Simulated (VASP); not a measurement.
# B5Ru3 (F-43m) in VASP: single point with PBE

Aim: the single point of B5Ru3 with PBE.

All numbers are computed with VASP 6.6.1; they aren't measurements. Logs are shortened: lines on timing, memory, paths and dates and some standing lists are left out, and cuts for length are marked.

## Step 1: The cell of the first run

Symmetry: F-43m, No. 216, cubic system. Conventional cell: a = 7.789 Å, b = 7.789 Å, c = 7.789 Å, α = 90.00°, β = 90.00°, γ = 90.00°. B (site symmetry 3m) has 1 B at 1.52 Å and 1 Ru at 1.85 Å within 2.0 Å. B (site symmetry -43m) has 4 B at 1.52 Å within 2.0 Å. Ru (site symmetry -43m) has 18 B at 3.26 to 3.89 Å and 8 Ru at 3.37 Å within 4.3 Å. Ru (site symmetry -43m) has 16 B at 3.21 to 3.37 Å and 10 Ru at 3.37 to 3.89 Å within 4.2 Å. Ru (site symmetry -43m) has 4 B at 1.85 Å within 2.5 Å.

The cell was generated, and may not be a known phase.

## Step 2: Single point, PBE

File INCAR:

```
SYSTEM = B5Ru3
  PREC = Accurate
  ENCUT = 500
  EDIFF = 1E-6
  ISMEAR = 0
  SIGMA = 0.2
  LREAL = .False.
  LASPH = .True.
  NELM = 120
  ALGO = Normal
  ISIF = 2
  LWAVE = .False.
  LCHARG = .True.
  GGA = PE
  LELF = .True.
  LVHAR = .True.
  NBANDS = 38
  GGA_COMPAT = .False.
```

File KPOINTS:

```
regular mesh
0
Gamma
  4 4 4
  0 0 0
```

File POSCAR:

```
B5Ru3
1.0
    0.0000000000      3.8947399688      3.8947399688
    3.8947399688      0.0000000000      3.8947399688
    3.8947399688      3.8947399688      0.0000000000
B Ru
5 3
Direct
    0.1370110285      0.1370110285      0.1370110285
    0.1370110285      0.1370110285      0.5889669146
    0.1370110285      0.5889669146      0.1370110285
    0.5889669146      0.1370110285      0.1370110285
    0.2500000000      0.2500000000      0.2500000000
    0.7500000000      0.7500000000      0.7500000000
    0.5000000000      0.5000000000      0.5000000000
    0.0000000000      0.0000000000      0.0000000000
```

Potentials or basis: VASP PAW PBE potentials, release 64 (B, Ru_pv).

On the command line:

```bash
cat potpaw_PBE.64/B/POTCAR potpaw_PBE.64/Ru_pv/POTCAR > POTCAR
mpirun -np 1 vasp_std > vasp.out
```

OUTCAR:

```text
SYSTEM = B5Ru3
   PREC = Accurate
   ENCUT = 500
   EDIFF = 1E-6
   ISMEAR = 0
   LREAL = .False.
   LASPH = .True.
   NELM = 120
   ISIF = 2
   GGA = PE

 ion  position               nearest neighbor table
   1  0.137  0.137  0.137-   5 1.52   8 1.85
   2  0.137  0.137  0.589-   5 1.52   8 1.85
   3  0.137  0.589  0.137-   5 1.52   8 1.85
   4  0.589  0.137  0.137-   5 1.52   8 1.85
   5  0.250  0.250  0.250-   1 1.52   2 1.52   3 1.52   4 1.52
   6  0.750  0.750  0.750-
   7  0.500  0.500  0.500-
   8  0.000  0.000  0.000-   2 1.85   3 1.85   4 1.85   1 1.85

  LATTYP: Found a face centered cubic cell.
 ALAT       =     7.7894799376

  Lattice vectors:

 A1 = (   0.0000000000,   3.8947399688,   3.8947399688)
 A2 = (   3.8947399688,   0.0000000000,   3.8947399688)
 A3 = (   3.8947399688,   3.8947399688,   0.0000000000)

Analysis of symmetry for initial positions (statically):
=====================================================================
 Subroutine PRICEL returns:
 Original cell was already a primitive cell.

 Routine SETGRP: Setting up the symmetry group for a
 face centered cubic supercell.

 Subroutine GETGRP returns: Found 24 space group operations
 (whereof 24 operations were pure point group operations)
 out of a pool of 48 trial point group operations.

The static configuration has the point symmetry T_d .

Analysis of symmetry for dynamics (positions and initial velocities):
=====================================================================
 Subroutine PRICEL returns:
 Original cell was already a primitive cell.

 Routine SETGRP: Setting up the symmetry group for a
 face centered cubic supercell.

 Subroutine GETGRP returns: Found 24 space group operations
 (whereof 24 operations were pure point group operations)
 out of a pool of 48 trial point group operations.

The dynamic configuration has the point symmetry T_d .

 Subroutine INISYM returns: Found 24 space group operations
 (whereof 24 operations are pure point group operations),
 and found     1 'primitive' translations

----------------------------------------------------------------------------------------

                                     Primitive cell

  volume of cell :     118.1586

  direct lattice vectors                    reciprocal lattice vectors
     0.000000000  3.894739969  3.894739969    -0.128378275  0.128378275  0.128378275
     3.894739969  0.000000000  3.894739969     0.128378275 -0.128378275  0.128378275
     3.894739969  3.894739969  0.000000000     0.128378275  0.128378275 -0.128378275

  length of vectors
     5.507994086  5.507994086  5.507994086     0.222357695  0.222357695  0.222357695

  position of ions in fractional coordinates (direct lattice)
     0.137011028  0.137011028  0.137011028
     0.137011028  0.137011028  0.588966915
     0.137011028  0.588966915  0.137011028
     0.588966915  0.137011028  0.137011028
     0.250000000  0.250000000  0.250000000
     0.750000000  0.750000000  0.750000000
     0.500000000  0.500000000  0.500000000
     0.000000000  0.000000000  0.000000000

  ion indices of the primitive-cell ions
   primitive index   ion index
                 1           1
                 2           2
                 3           3
                 4           4
                 5           5
                 6           6
                 7           7
                 8           8

----------------------------------------------------------------------------------------

 KPOINTS: regular mesh

Automatic generation of k-mesh.
 Grid dimensions read from file:
 generate k-points for:    4    4    4

 Generating k-lattice:

  Cartesian coordinates                     Fractional coordinates (reciprocal lattice)
    -0.032094569  0.032094569  0.032094569     0.250000000  0.000000000  0.000000000
     0.032094569 -0.032094569  0.032094569     0.000000000  0.250000000  0.000000000
     0.032094569  0.032094569 -0.032094569     0.000000000  0.000000000  0.250000000

  Length of vectors
     0.055589424  0.055589424  0.055589424

  Shift w.r.t. Gamma in fractional coordinates (k-lattice)
     0.000000000  0.000000000  0.000000000

 Subroutine IBZKPT returns following result:
 ===========================================

 Found      8 irreducible k-points:

 Following reciprocal coordinates:
            Coordinates               Weight
  0.000000  0.000000  0.000000      1.000000
  0.250000  0.000000  0.000000      8.000000
  0.500000  0.000000  0.000000      4.000000
  0.250000  0.250000  0.000000      6.000000
  0.500000  0.250000  0.000000     24.000000
 -0.250000  0.250000  0.000000     12.000000
  0.500000  0.500000  0.000000      3.000000
 -0.250000  0.500000  0.250000      6.000000
   k-points           NKPTS =      8   k-points in BZ     NKDIM =      8   number of bands    NBANDS=     38
   number of dos      NEDOS =    301   number of ions     NIONS =      8
   total plane-waves  NPLWV =  64000
   dimension x,y,z NGX =    40 NGY =   40 NGZ =   40
   dimension x,y,z NGXF=    80 NGYF=   80 NGZF=   80
   ions per type =               5   3
   NGX,Y,Z   is equivalent  to a cutoff of  12.07, 12.07, 12.07 a.u.
   NGXF,Y,Z  is equivalent  to a cutoff of  24.15, 24.15, 24.15 a.u.
 SYSTEM =  B5Ru3
   PREC   = accura    normal or accurate (medium, high low for compatibility)
   ISTART =      0    job   : 0-new  1-cont  2-samecut
   ICHARG =      2    charge: 1-file 2-atom 10-const
   ISPIN  =      1    spin polarized calculation?
   LNONCOLLINEAR =      F non collinear calculations
   LSORBIT =      F    spin-orbit coupling
   LASPH  =      T    aspherical Exc in radial PAW
   ENCUT  =  500.0 eV  36.75 Ry    6.06 a.u.  10.04 10.04 10.04*2*pi/ulx,y,z
   NELM   =    120;   NELMIN=  2; NELMDL= -5     # of ELM steps
   EDIFF  = 0.1E-05   stopping-criterion for ELM
   LREAL  =      F    real-space projection
   EDIFFG = 0.1E-04   stopping-criterion for IOM
   NSW    =      0    number of steps for IOM
   IBRION =     -1    ionic relax: 0-MD 1-quasi-New 2-CG
   NFREE  =      0    steps in history (QN), initial steepest desc. (CG)
   ISIF   =      2    stress and relaxation
   ISYM   =      2    0-nonsym 1-usesym 2-fastsym
   POTIM  = 0.5000    time-step for ionic-motion
   TEBEG  =    0.0;   TEEND  =   0.0 temperature during run
   PSTRESS=    0.0 pullay stress
   NELECT =      57.0000    total number of electrons
   NUPDOWN=      -1.0000    fix difference up-down
   EMIN   =  10.00;   EMAX   =-10.00  energy-range for DOS
   EFERMI =   0.00;   METHOD = LEGACY
   ISMEAR =     0;   SIGMA  =   0.20  broadening in eV -4-tet -1-fermi 0-gaus
   EFERMI_NEDOS =   21; number of points for ismear=-14 and -15
   IALGO  =     38    algorithm
   IMIX   =      4    mixing-type and parameters
     AMIX     =   0.40;   BMIX     =  1.00
     AMIX_MAG =   1.60;   BMIX_MAG =  1.00
  volume/ion in A,a.u.               =      14.77        99.67
  Fermi-wavevector in a.u.,A,eV,Ry     =   1.283940  2.426294 22.429222  1.648501
  Thomas-Fermi vector in A             =   2.416163
   LORBIT       =      0    0 simple, 1 ext, 2 COOP (PROOUT), +10 PAW based schemes
   GGA     = PE    functional components
   LHFCALC =     F    Hartree Fock is set to
   AEXX    =    0.0000 exact exchange contribution
   IVDW    =     0    specifies the selected vdW correction
   LEPSILON=     F    determine dielectric tensor
   LRPA    =     F    only Hartree local field effects (RPA)
 non-spin polarized calculation
 Gauss-broadening in eV      SIGMA  =   0.20
  energy-cutoff  :      500.00
  volume of cell :      118.16
 maximum number of plane-waves:      3028
   NGX = 21   NGY = 21   NGZ = 21

 number of electron      56.9999990 magnetization

 Free energy of the ion-electron system (eV)
  ---------------------------------------------------
  ext. energy  EPLUGINS =         0.00000000
  ---------------------------------------------------
  free energy    TOTEN  =       -47.11287237 eV

  energy without entropy =      -46.88526287  energy(sigma->0) =      -46.99906762

 E-fermi :   4.5254     XC(G=0): -10.6240

 val. band max:        4.5242019629   @ k =   0.2500   0.2500   0.0000
 cond. band min:       4.5448913476   @ k =  -0.2500   0.2500   0.0000
 fundamental gap:      0.0206893846
 Fermi energy:         4.5253544056

 k-point     1 :       0.0000    0.0000    0.0000
  band No.  band energies     occupation
      1     -38.0118      2.00000
      2     -38.0118      2.00000
      3     -38.0118      2.00000
      4     -37.3395      2.00000
      5     -37.3395      2.00000
      6     -37.3395      2.00000
[... 30 lines left out ...]
     37       9.2695      0.00000
     38       9.2697      0.00000

 k-point     2 :       0.2500    0.0000    0.0000
  band No.  band energies     occupation
      1     -38.0119      2.00000
      2     -38.0119      2.00000
      3     -38.0118      2.00000
      4     -37.3399      2.00000
      5     -37.3399      2.00000
      6     -37.3390      2.00000
[... 30 lines left out ...]
     37       9.0592      0.00000
     38       9.0592      0.00000

 k-point     3 :       0.5000    0.0000    0.0000
  band No.  band energies     occupation
      1     -38.0119      2.00000
      2     -38.0119      2.00000
      3     -38.0118      2.00000
      4     -37.3403      2.00000
      5     -37.3403      2.00000
      6     -37.3385      2.00000
[... 30 lines left out ...]
     37       8.7280      0.00000
     38       8.7280      0.00000

 k-point     4 :       0.2500    0.2500    0.0000
  band No.  band energies     occupation
      1     -38.0119      2.00000
      2     -38.0119      2.00000
      3     -38.0117      2.00000
      4     -37.3404      2.00000
      5     -37.3404      2.00000
      6     -37.3381      2.00000
[... 30 lines left out ...]
     37       8.6979      0.00000
     38       9.2182      0.00000

 k-point     5 :       0.5000    0.2500    0.0000
  band No.  band energies     occupation
      1     -38.0120      2.00000
      2     -38.0120      2.00000
      3     -38.0117      2.00000
      4     -37.3412      2.00000
      5     -37.3408      2.00000
      6     -37.3372      2.00000
[... 30 lines left out ...]
     37       8.9753      0.00000
     38       9.2670      0.00000

 k-point     6 :      -0.2500    0.2500    0.0000
  band No.  band energies     occupation
      1     -38.0120      2.00000
      2     -38.0119      2.00000
      3     -38.0117      2.00000
      4     -37.3411      2.00000
      5     -37.3403      2.00000
      6     -37.3377      2.00000
[... 30 lines left out ...]
     37       8.6069      0.00000
     38       9.5015      0.00000

 k-point     7 :       0.5000    0.5000    0.0000
  band No.  band energies     occupation
      1     -38.0120      2.00000
      2     -38.0120      2.00000
      3     -38.0117      2.00000
      4     -37.3412      2.00000
      5     -37.3412      2.00000
      6     -37.3366      2.00000
[... 30 lines left out ...]
     37       9.1820      0.00000
     38       9.5205      0.00000

 k-point     8 :      -0.2500    0.5000    0.2500
  band No.  band energies     occupation
      1     -38.0121      2.00000
      2     -38.0120      2.00000
      3     -38.0117      2.00000
      4     -37.3413      2.00000
      5     -37.3412      2.00000
      6     -37.3366      2.00000
[... 30 lines left out ...]
     37       9.0988      0.00000
     38       9.8866      0.00000

------------------------ aborting loop because EDIFF is reached ----------------------------------------

  FORCE on cell =-STRESS in cart. coord.  units (eV):
  Direction    XX          YY          ZZ          XY          YZ          ZX
  --------------------------------------------------------------------------------------
  -------------------------------------------------------------------------------------
  Total        0.2634979      0.2634979      0.2634979      0.0000000     -0.0000000     -0.0000000
  in kB        3.5729121      3.5729121      3.5729121      0.0000000     -0.0000000     -0.0000000
  external PRESSURE =       3.5729121 kB  Pullay stress =       0.0000000 kB

 VOLUME and BASIS-vectors are now :
 -----------------------------------------------------------------------------
  energy-cutoff  :      500.00
  volume of cell :      118.16
      direct lattice vectors                 reciprocal lattice vectors
     0.000000000  3.894739969  3.894739969    -0.128378275  0.128378275  0.128378275
     3.894739969  0.000000000  3.894739969     0.128378275 -0.128378275  0.128378275
     3.894739969  3.894739969  0.000000000     0.128378275  0.128378275 -0.128378275

 POSITION                                       TOTAL-FORCE (eV/Angst)
 -----------------------------------------------------------------------------------
      1.06724      1.06724      1.06724         0.014422      0.014422      0.014422
      2.82750      2.82750      1.06724        -0.014422     -0.014422      0.014422
      2.82750      1.06724      2.82750        -0.014422      0.014422     -0.014422
      1.06724      2.82750      2.82750         0.014422     -0.014422     -0.014422
      1.94737      1.94737      1.94737         0.000000     -0.000000     -0.000000
      5.84211      5.84211      5.84211         0.000000     -0.000000     -0.000000
      3.89474      3.89474      3.89474         0.000000     -0.000000     -0.000000
      0.00000      0.00000      0.00000         0.000000     -0.000000     -0.000000
 -----------------------------------------------------------------------------------
    total drift:                                0.000002      0.000002      0.000002

  FREE ENERGIE OF THE ION-ELECTRON SYSTEM (eV)
  ---------------------------------------------------
  free  energy   TOTEN  =       -47.1128723711 eV

  energy  without entropy=      -46.8852628712  energy(sigma->0) =      -46.99906762
```

It took 56 s on 1 thread of Intel Xeon 8481C, shared host; peak memory 0.24 GiB.

What came out:

| Property | Result |
| --- | --- |
| Free energy | -47.1129 eV |
| Pressure | 0.4 GPa |
| Largest force | 0.025 eV/Å |
| Band gap on the k mesh | zero (an odd number of electrons rules out a gap without spin polarisation) |

Forces in eV/Å, atoms in the order of the input:
```
B    0.014  0.014  0.014
B   -0.014 -0.014  0.014
B   -0.014  0.014 -0.014
B    0.014 -0.014 -0.014
B    0.000  0.000  0.000
Ru   0.000  0.000  0.000
Ru   0.000  0.000  0.000
Ru   0.000  0.000  0.000
```

Levels at points of the mesh, in eV from the Fermi level:
```csv
k point,band 25,band 26,band 27,band 28,band 29,band 30,band 31,band 32,band 33,band 34
"(0.00, 0.00, 0.00)",-0.67,-0.53,-0.53,0.03,0.03,1.03,1.05,1.05,1.05,3.75
"(0.50, 0.00, 0.00)",-0.95,-0.24,-0.24,-0.07,-0.07,0.18,0.83,0.83,2.44,2.44
"(0.50, 0.50, 0.00)",-0.51,-0.51,-0.48,-0.33,-0.23,0.10,0.82,0.82,1.60,2.13
```

Caveat: an odd number of electrons without spin polarisation forces a metal; a magnetic or distorted state may lie lower.

The gap in the log of VASP goes by the Fermi energy; the results here count the filled bands.